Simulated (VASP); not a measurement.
TiN: single point with PBE

TiN, a slab with vacuum:

```xyz
10
Lattice="3.0028 0.0000 0.0000 0.0000 4.2466 0.0000 0.0000 0.0000 20.0055" Properties=species:S:1:pos:R:3 pbc="T T T"
Ti    0.0000    0.0000    7.1945
Ti    1.5014    2.1233    8.3920
Ti    0.0000    0.0000   10.0028
Ti    1.5014    2.1233   11.6135
Ti    0.0000    0.0000   12.8111
N     0.0000    2.1233    7.0359
N     1.5014    0.0000    8.4836
N     0.0000    2.1233   10.0028
N     1.5014    0.0000   11.5220
N     0.0000    2.1233   12.9696
```

```yaml
Program: VASP 6.6.1
Task: single point
Functional: PBE
Potentials_or_basis: VASP PAW PBE potentials, release 64 (Ti_sv, N)
Cutoff: 520 eV
k_mesh: 14 × 10 × 1
Occupations: methfessel-paxton, width 0.1 eV
Spin: no spin polarisation
```

The largest force is 0.046 eV/Å and the band gap on the k mesh is zero (an odd number of electrons rules out a gap without spin polarisation).

Forces on the atoms (eV/Å):
```
Ti   0.000  0.000 -0.046
Ti   0.000  0.000  0.017
Ti   0.000  0.000  0.000
Ti   0.000  0.000 -0.017
Ti   0.000  0.000  0.046
N    0.000  0.000 -0.032
N    0.000  0.000  0.014
N    0.000  0.000  0.000
N    0.000  0.000 -0.014
N    0.000  0.000  0.032
```

Levels at points of the mesh, in eV from the Fermi level:
```tsv
k point	band 38	band 39	band 40	band 41	band 42	band 43	band 44	band 45	band 46	band 47
(0.00, 0.00, 0.00)	-2.40	-2.34	-1.83	-1.49	-0.36	0.02	0.04	0.05	0.22	0.67
(0.50, 0.00, 0.00)	-2.63	-2.55	-2.41	-2.28	-1.47	-0.81	-0.36	0.58	0.76	1.18
(0.00, 0.50, 0.00)	-3.16	-2.76	-2.23	-1.76	0.31	0.36	0.65	1.22	1.24	1.34
(0.50, 0.50, 0.00)	-4.21	-3.32	-3.31	0.04	0.09	1.19	1.25	1.27	1.33	1.48
```

Wall time 42 min on 1 thread of Intel Xeon 8259CL, with other jobs on the host, peak memory 0.63 GiB.
